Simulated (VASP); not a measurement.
# ZnO in VASP: relaxation of the atoms with PBE+D3(BJ)

Aim: the relaxation of the atoms of ZnO with PBE+D3(BJ).

Program: VASP 6.6.1. These are calculated values, not measurements. Logs are shortened: lines on timing, memory, paths and dates and some standing lists are left out, and cuts for length are marked.

## 1. The cell of the first run

The cell holds a slab with vacuum, 4 atoms: a = 3.272 Å, b = 3.272 Å, c = 17.500 Å, α = 90.00°, β = 90.00°, γ = 120.00°.

## 2. Relaxation of the atoms, PBE+D3(BJ)

INCAR

```
SYSTEM = ZnO
PREC = Accurate
ENCUT = 520
EDIFF = 1E-7
ISMEAR = 0
SIGMA = 0.05
LREAL = .False.
LASPH = .True.
NELM = 120
ALGO = Normal
ISIF = 2
LWAVE = .False.
LCHARG = .False.
LDIPOL = .True.
IDIPOL = 3
DIPOL = 0.5 0.5 0.342
GGA = PE
IVDW = 12
IBRION = 2
NSW = 40
EDIFFG = -0.003
GGA_COMPAT = .False.
NELMIN = 4
NELMDL = -8
```

KPOINTS

```
regular mesh
0
Gamma
  9 9 1
  0 0 0
```

POSCAR

```
ZnO
1.0
    3.2718507662      0.0000000000      0.0000000000
   -1.6359253831      2.8335058809      0.0000000000
    0.0000000000      0.0000000000     17.5000000000
Zn O
2 2
Selective dynamics
Direct
    0.3333333333      0.6666666667      0.2571428571  F F F
    0.6666666667      1.3333333333      0.4259056026  F F T
    0.6666666667      0.3333333333      0.2543568155  F F T
    1.0000000000      1.0000000000      0.4286843510  F F T
```

Potentials or basis: VASP PAW PBE potentials, release 64 (Zn, O).

Run with:

```sh
> cat potpaw_PBE.64/Zn/POTCAR potpaw_PBE.64/O/POTCAR > POTCAR
> mpirun -np 1 vasp_std > vasp.out
```

OUTCAR:

```text
SYSTEM = ZnO
   PREC = Accurate
   ENCUT = 520
   EDIFF = 1E-7
   ISMEAR = 0
   LREAL = .False.
   LASPH = .True.
   NELM = 120
   ISIF = 2
   GGA = PE
   IVDW = 12
   IBRION = 2
   NSW = 40
   EDIFFG = -0.003
   NELMIN = 4
   NELMDL = -8
 IVDW          = 12

 ion  position               nearest neighbor table
   1  0.333  0.667  0.257-   3 1.89   3 1.89   3 1.89
   2  0.667  0.333  0.426-   4 1.89   4 1.89   4 1.89
   3  0.667  0.333  0.254-   1 1.89   1 1.89   1 1.89
   4  0.000  0.000  0.429-   2 1.89   2 1.89   2 1.89

  LATTYP: Found a hexagonal cell.
 ALAT       =     3.2718507662
 C/A-ratio  =     5.3486547066

  Lattice vectors:

 A1 = (   3.2718507662,   0.0000000000,   0.0000000000)
 A2 = (  -1.6359253831,   2.8335058809,   0.0000000000)
 A3 = (   0.0000000000,   0.0000000000,  17.5000000000)

Analysis of symmetry for initial positions (statically):
=====================================================================
 Subroutine PRICEL returns:
 Original cell was already a primitive cell.

 Routine SETGRP: Setting up the symmetry group for a
 hexagonal supercell.

 Subroutine GETGRP returns: Found  6 space group operations
 (whereof  6 operations were pure point group operations)
 out of a pool of 24 trial point group operations.

The static configuration has the point symmetry C_3v.

Analysis of symmetry for dynamics (positions and initial velocities):
=====================================================================
 Subroutine PRICEL returns:
 Original cell was already a primitive cell.

 Routine SETGRP: Setting up the symmetry group for a
 hexagonal supercell.

 Subroutine GETGRP returns: Found  6 space group operations
 (whereof  6 operations were pure point group operations)
 out of a pool of 24 trial point group operations.

The dynamic configuration has the point symmetry C_3v.

Analysis of constrained symmetry for selective dynamics:
=====================================================================
 Subroutine PRICEL returns:
 Original cell was already a primitive cell.

 Routine SETGRP: Setting up the symmetry group for a
 hexagonal supercell.

 Subroutine GETGRP returns: Found  6 space group operations
 (whereof  6 operations were pure point group operations)
 out of a pool of 24 trial point group operations.

The constrained configuration has the point symmetry C_3v.

 Subroutine INISYM returns: Found  6 space group operations
 (whereof  6 operations are pure point group operations),
 and found     1 'primitive' translations

----------------------------------------------------------------------------------------

                                     Primitive cell

  volume of cell :     162.2391

  direct lattice vectors                    reciprocal lattice vectors
     3.271850766  0.000000000  0.000000000     0.305637412  0.176459842  0.000000000
    -1.635925383  2.833505881  0.000000000     0.000000000  0.352919684  0.000000000
     0.000000000  0.000000000 17.500000000     0.000000000  0.000000000  0.057142857

  length of vectors
     3.271850766  3.271850766 17.500000000     0.352919684  0.352919684  0.057142857

  position of ions in fractional coordinates (direct lattice)
     0.333333333  0.666666667  0.257142857
     0.666666667  0.333333333  0.425905603
     0.666666667  0.333333333  0.254356816
     0.000000000  0.000000000  0.428684351

  ion indices of the primitive-cell ions
   primitive index   ion index
                 1           1
                 2           2
                 3           3
                 4           4

----------------------------------------------------------------------------------------

 KPOINTS: regular mesh

Automatic generation of k-mesh.
 Grid dimensions read from file:
 generate k-points for:    9    9    1

 Generating k-lattice:

  Cartesian coordinates                     Fractional coordinates (reciprocal lattice)
     0.033959712  0.019606649  0.000000000     0.111111111 -0.000000000  0.000000000
     0.000000000  0.039213298  0.000000000     0.000000000  0.111111111  0.000000000
     0.000000000  0.000000000  0.057142857     0.000000000  0.000000000  1.000000000

  Length of vectors
     0.039213298  0.039213298  0.057142857

  Shift w.r.t. Gamma in fractional coordinates (k-lattice)
     0.000000000  0.000000000  0.000000000

 Subroutine IBZKPT returns following result:
 ===========================================

 Found     12 irreducible k-points:

 Following reciprocal coordinates:
            Coordinates               Weight
  0.000000  0.000000  0.000000      1.000000
  0.111111  0.000000  0.000000      6.000000
  0.222222  0.000000  0.000000      6.000000
  0.333333  0.000000  0.000000      6.000000
  0.444444  0.000000  0.000000      6.000000
  0.111111  0.111111  0.000000      6.000000
  0.222222  0.111111  0.000000     12.000000
  0.333333  0.111111  0.000000     12.000000
  0.444444  0.111111  0.000000      6.000000
  0.222222  0.222222  0.000000      6.000000
  0.333333  0.222222  0.000000     12.000000
  0.333333  0.333333  0.000000      2.000000
   k-points           NKPTS =     12   k-points in BZ     NKDIM =     12   number of bands    NBANDS=     22
   number of dos      NEDOS =    301   number of ions     NIONS =      4
   total plane-waves  NPLWV =  80640
   dimension x,y,z NGX =    24 NGY =   24 NGZ =  140
   dimension x,y,z NGXF=    48 NGYF=   48 NGZF=  280
   ions per type =               2   2
   NGX,Y,Z   is equivalent  to a cutoff of  12.19, 12.19, 13.30 a.u.
   NGXF,Y,Z  is equivalent  to a cutoff of  24.39, 24.39, 26.60 a.u.
 SYSTEM =  ZnO
   PREC   = accura    normal or accurate (medium, high low for compatibility)
   ISTART =      0    job   : 0-new  1-cont  2-samecut
   ICHARG =      2    charge: 1-file 2-atom 10-const
   ISPIN  =      1    spin polarized calculation?
   LNONCOLLINEAR =      F non collinear calculations
   LSORBIT =      F    spin-orbit coupling
   LASPH  =      T    aspherical Exc in radial PAW
   ENCUT  =  520.0 eV  38.22 Ry    6.18 a.u.   6.08  6.08 32.54*2*pi/ulx,y,z
   NELM   =    120;   NELMIN=  4; NELMDL= -8     # of ELM steps
   EDIFF  = 0.1E-06   stopping-criterion for ELM
   LREAL  =      F    real-space projection
   EDIFFG = -.3E-02   stopping-criterion for IOM
   NSW    =     40    number of steps for IOM
   IBRION =      2    ionic relax: 0-MD 1-quasi-New 2-CG
   NFREE  =      1    steps in history (QN), initial steepest desc. (CG)
   ISIF   =      2    stress and relaxation
   ISYM   =      2    0-nonsym 1-usesym 2-fastsym
   POTIM  = 0.5000    time-step for ionic-motion
   TEBEG  =    0.0;   TEEND  =   0.0 temperature during run
   PSTRESS=    0.0 pullay stress
   NELECT =      36.0000    total number of electrons
   NUPDOWN=      -1.0000    fix difference up-down
   EMIN   =  10.00;   EMAX   =-10.00  energy-range for DOS
   EFERMI =   0.00;   METHOD = LEGACY
   ISMEAR =     0;   SIGMA  =   0.05  broadening in eV -4-tet -1-fermi 0-gaus
   EFERMI_NEDOS =   21; number of points for ismear=-14 and -15
   IALGO  =     38    algorithm
   IMIX   =      4    mixing-type and parameters
     AMIX     =   0.40;   BMIX     =  1.00
     AMIX_MAG =   1.60;   BMIX_MAG =  1.00
  volume/ion in A,a.u.               =      40.56       273.71
  Fermi-wavevector in a.u.,A,eV,Ry     =   0.991114  1.872935 13.365108  0.982308
  Thomas-Fermi vector in A             =   2.122833
   LORBIT       =      0    0 simple, 1 ext, 2 COOP (PROOUT), +10 PAW based schemes
   GGA     = PE    functional components
   LHFCALC =     F    Hartree Fock is set to
   AEXX    =    0.0000 exact exchange contribution
   IVDW    =    12    specifies the selected vdW correction
   LEPSILON=     F    determine dielectric tensor
   LRPA    =     F    only Hartree local field effects (RPA)
 conjugate gradient relaxation of ions
 non-spin polarized calculation
 Gauss-broadening in eV      SIGMA  =   0.05
  energy-cutoff  :      520.00
  volume of cell :      162.24
 maximum number of plane-waves:      4400
   NGX = 13   NGY = 13   NGZ = 65

 dipolmoment           0.000000      0.000000     -0.000000 electrons x Angstroem

--------------------------------------- Ionic step        1  -------------------------------------------

 number of electron      36.0000047 magnetization

 Free energy of the ion-electron system (eV)
  ---------------------------------------------------
  ext. energy  EPLUGINS =         0.00000000
  ---------------------------------------------------
  free energy    TOTEN  =       -17.02650038 eV

  energy without entropy =      -17.02650038  energy(sigma->0) =      -17.02650038

------------------------ aborting loop because EDIFF is reached ----------------------------------------

 Edisp (eV)   -0.52039

 E8    (eV) :    -0.2064

  FORCE on cell =-STRESS in cart. coord.  units (eV):
  Direction    XX          YY          ZZ          XY          YZ          ZX
  --------------------------------------------------------------------------------------
  -------------------------------------------------------------------------------------
  Total       0.77979     0.77979    -0.50906     0.00000    -0.00000     0.00000
  in kB       7.70070     7.70070    -5.02717     0.00000    -0.00000     0.00000
  external pressure =        3.46 kB  Pullay stress =        0.00 kB
[... 103 lines left out ...]
  FREE ENERGIE OF THE ION-ELECTRON SYSTEM (eV)
  ---------------------------------------------------
  free  energy   TOTEN  =       -17.5515279780 eV

  energy  without entropy=      -17.5515279780  energy(sigma->0) =      -17.55152798

[... ionic steps 4 to 21 ...]

--------------------------------------- Ionic step       22  -------------------------------------------

 number of electron      36.0000039 magnetization

------------------------ aborting loop because EDIFF is reached ----------------------------------------

 Edisp (eV)   -0.55279

 E8    (eV) :    -0.2202
[... 73 lines left out ...]
  energy  without entropy=      -17.5805649673  energy(sigma->0) =      -17.58056497

--------------------------------------- Ionic step       24  -------------------------------------------

 number of electron      36.0000041 magnetization

 dipolmoment           0.000000      0.000000      0.037434 electrons x Angstroem

 Free energy of the ion-electron system (eV)
  ---------------------------------------------------
  ext. energy  EPLUGINS =         0.00000000
  ---------------------------------------------------
  free energy    TOTEN  =       -17.02806700 eV

  energy without entropy =      -17.02806700  energy(sigma->0) =      -17.02806700

 E-fermi :  -2.9618     XC(G=0):  -3.9174

 val. band max:       -3.1715144979   @ k =   0.0000   0.0000   0.0000
 cond. band min:      -2.1497534405   @ k =   0.0000   0.0000   0.0000
 fundamental gap:      1.0217610573
 Fermi energy:        -2.9618436963

 k-point     1 :       0.0000    0.0000    0.0000
  band No.  band energies     occupation
      1     -21.3882      2.00000
      2     -20.7023      2.00000
      3      -9.9234      2.00000
      4      -9.9233      2.00000
      5      -9.3312      2.00000
      6      -9.3312      2.00000
[... 289 lines left out ...]
     21       4.1205      0.00000
     22       4.4156      0.00000

------------------------ aborting loop because EDIFF is reached ----------------------------------------

 vacuum level on the upper side and lower side of the slab       (xc-potential included)         0.346        -0.365

 Edisp (eV)   -0.55250

 E8    (eV) :    -0.2201

  FORCE on cell =-STRESS in cart. coord.  units (eV):
  Direction    XX          YY          ZZ          XY          YZ          ZX
  --------------------------------------------------------------------------------------
  -------------------------------------------------------------------------------------
  Total       1.31189     1.31189    -0.04923     0.00000     0.00000     0.00000
  in kB      12.95549    12.95549    -0.48618     0.00000     0.00000     0.00000
  external pressure =        8.47 kB  Pullay stress =        0.00 kB
[... 19 lines left out ...]
  FREE ENERGIE OF THE ION-ELECTRON SYSTEM (eV)
  ---------------------------------------------------
  free  energy   TOTEN  =       -17.5805671425 eV

  energy  without entropy=      -17.5805671425  energy(sigma->0) =      -17.58056714

 reached required accuracy - stopping structural energy minimisation

 vacuum level on the upper side and lower side of the slab         2.260         1.529
```

Wall time 19 min (1 thread of Intel Xeon 8259CL, shared host); peak memory 0.3 GiB.

What came out:

* Free energy: -17.5806 eV
* Energy gained by relaxing: 8.4 meV/atom
* Ionic steps: 24
* Band gap on the k mesh: 1.02 eV
* Dispersion energy per atom: -0.138 eV

The path:
```
step  energy change (eV)  largest force on free atoms (eV/Å)  pressure (GPa)
   1              0.0000                              0.1297            0.35
   2             -0.0014                              0.1121            0.35
   3             -0.0046                              0.0747            0.38
   4             -0.0076                              0.0996            0.42
   5             -0.0096                              0.0780            0.44
   6             -0.0144                              0.1000            0.49
   7             -0.0187                              0.1918            0.60
   8             -0.0198                              0.1849            0.62
   9             -0.0231                              0.1682            0.66
  10             -0.0283                              0.1247            0.74
  11             -0.0323                              0.0718            0.93
  12             -0.0324                              0.0710            0.92
  13             -0.0331                              0.0483            0.88
  14             -0.0336                              0.0169            0.84
  15             -0.0336                              0.0129            0.84
  16             -0.0336                              0.0079            0.83
  17             -0.0336                              0.0073            0.83
  18             -0.0337                              0.0050            0.83
  19             -0.0337                              0.0038            0.83
  20             -0.0337                              0.0038            0.83
  21             -0.0337                              0.0034            0.84
  22             -0.0337                              0.0070            0.85
  23             -0.0337                              0.0037            0.84
  24             -0.0337                              0.0018            0.85
```

Final structure:
```yaml
crystal:
  lattice:
    - [3.27185, 0.00000, 0.00000]
    - [-1.63593, 2.83351, 0.00000]
    - [0.00000, 0.00000, 17.50000]
  atoms:
    - { symbol: Zn, position: [0.33333, 0.66667, 0.25714] }
    - { symbol: Zn, position: [0.66667, 0.33333, 0.40579] }
    - { symbol: O, position: [0.66667, 0.33333, 0.25465] }
    - { symbol: O, position: [0.00000, 0.00000, 0.40999] }
```

Levels at points of the mesh, in eV from the valence-band top:
```tsv
k point	band 15	band 16	band 17	band 18	band 19	band 20	band 21	band 22
(0.00, 0.00, 0.00)	-0.60	-0.60	0.00	0.00	1.02	2.81	4.51	5.35
```
